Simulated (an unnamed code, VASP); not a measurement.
**Si4O7: VASP beside the unnamed code**

File INCAR:

```
  ALGO = Normal
  EDIFF = 1E-6
  ENCUT = 520
  GGA = PE
  GGA_COMPAT = False
  ISIF = 2
  ISMEAR = -1
  LASPH = True
  LCHARG = True
  LELF = True
  LREAL = False
  LVHAR = True
  LWAVE = False
  NBANDS = 75
  NELM = 120
  PREC = Accurate
  SIGMA = 0.3447
```

Contents of KPOINTS:

```
k-points
0
Gamma
  3 3 3
```

The input POSCAR:

```
Si4O7
1.0
    7.0842070000      0.0663610000      0.0972760000
    0.0663610000      6.9740900000     -0.0358550000
    0.0972760000     -0.0358550000      7.1323860000
Si O
8 14
Direct
    0.4664951732      0.1333643049      0.1540583698
    0.5183059553      0.2769075516      0.5913421301
    0.5736910766      0.7239784136      0.0051463812
    0.2606087919      0.3436969857      0.7952381377
    0.9223034233      0.6323557358      0.6414007813
    0.1288925666      0.8098739604      0.2844910884
    0.8368113859      0.0177894414      0.9239176704
    0.7603058584      0.5160400965      0.2741365761
    0.0808608523      0.7239641257      0.4652959414
    0.2890502175      0.1811753038      0.6463196785
    0.5814780528      0.6206112529      0.2232443374
    0.4853734973      0.2523653314      0.3568182404
    0.8564834748      0.4535639432      0.0893421233
    0.0502044243      0.4282525588      0.7616743902
    0.8398389528      0.7926118795      0.8276235622
    0.6614079936      0.0023796456      0.0635069379
    0.3452096415      0.3483724055      0.0426448099
    0.9482659070      0.8398281010      0.1466351296
    0.4478934039      0.5310353851      0.6851475822
    0.3229496470      0.9072711325      0.2158289728
    0.7944922112      0.4965446489      0.5342972286
    0.6842588747      0.1819061304      0.6714693765
```

Input for the unnamed code:

```yaml
crystal:
  lattice:
    - [7.084207, 0.066361, 0.097276]
    - [0.066361, 6.97409, -0.035855]
    - [0.097276, -0.035855, 7.132386]
  atoms:
    - { symbol: Si, position: [0.4664951732, 0.1333643049, 0.1540583698] }
    - { symbol: Si, position: [0.5183059553, 0.2769075516, 0.5913421301] }
    - { symbol: Si, position: [0.5736910766, 0.7239784136, 0.0051463812] }
    - { symbol: Si, position: [0.2606087919, 0.3436969857, 0.7952381377] }
    - { symbol: Si, position: [0.9223034233, 0.6323557358, 0.6414007813] }
    - { symbol: Si, position: [0.1288925666, 0.8098739604, 0.2844910884] }
    - { symbol: Si, position: [0.8368113859, 0.0177894414, 0.9239176704] }
    - { symbol: Si, position: [0.7603058584, 0.5160400965, 0.2741365761] }
    - { symbol: O, position: [0.0808608523, 0.7239641257, 0.4652959414] }
    - { symbol: O, position: [0.2890502175, 0.1811753038, 0.6463196785] }
    - { symbol: O, position: [0.5814780528, 0.6206112529, 0.2232443374] }
    - { symbol: O, position: [0.4853734973, 0.2523653314, 0.3568182404] }
    - { symbol: O, position: [0.8564834748, 0.4535639432, 0.0893421233] }
    - { symbol: O, position: [0.0502044243, 0.4282525588, 0.7616743902] }
    - { symbol: O, position: [0.8398389528, 0.7926118795, 0.8276235622] }
    - { symbol: O, position: [0.6614079936, 0.0023796456, 0.0635069379] }
    - { symbol: O, position: [0.3452096415, 0.3483724055, 0.0426448099] }
    - { symbol: O, position: [0.948265907, 0.839828101, 0.1466351296] }
    - { symbol: O, position: [0.4478934039, 0.5310353851, 0.6851475822] }
    - { symbol: O, position: [0.322949647, 0.9072711325, 0.2158289728] }
    - { symbol: O, position: [0.7944922112, 0.4965446489, 0.5342972286] }
    - { symbol: O, position: [0.6842588747, 0.1819061304, 0.6714693765] }
basis:
  ecutwfc: 420
kpoints:
  mp_grid: { grid: [3, 3, 3] }
hamiltonian:
  xc: pbe
scf:
  occupations: { method: fermi_dirac, width: 0.3447 }
output:
  forces: true
  stress: true
  eigenvalues: true
  populations: true
  write_density: true
  write_potential: true
  elf: true
  volumetric_format: npy
```

Alike in both runs: task single point; functional PBE; k mesh 3 × 3 × 3; occupations fermi-dirac, width 0.3447 eV; no spin polarisation.

|  | VASP | unnamed code |
| --- | --- | --- |
| version | VASP 6.6.1 | unnamed code |
| potentials or method | VASP PAW PBE potentials, release 64 (Si, O) | scalar-relativistic, plane waves, PAW |
| plane-wave cutoff (eV) | 520 | 420 |
| valence electrons in the cell | 116 | 116 |

```tsv
	VASP	unnamed code	unnamed code less VASP
gap on the k mesh at the Fermi level (eV)	0.93	0.93	+0.003
least direct gap on the mesh (eV)	1.02	1.02	+0.004
rms of the force components (eV/Å)	3.097	3.076	-0.0208
```

Atom by atom the forces differ by 0.056 eV/Å (rms over components).

Cost of the runs:

|  | VASP | unnamed code |
| --- | --- | --- |
| wall time | not given | 41 s |
| run on | 1 core | 2 threads |
| processor | Intel Xeon Platinum 8488C (Sapphire Rapids) | Arm Neoverse V2 |
| launch command | `mpirun -np 1 vasp_std > vasp.out` | `dft run input.yaml --threads 2 --pin off --max-ram 5120MiB --backend cpu --events-out ev --progress --plain --runs-dir out` |

Each time is that of a single run on a host shared with other jobs, which can slow it. A time includes anything else that the run computed. The unnamed code was a development build.
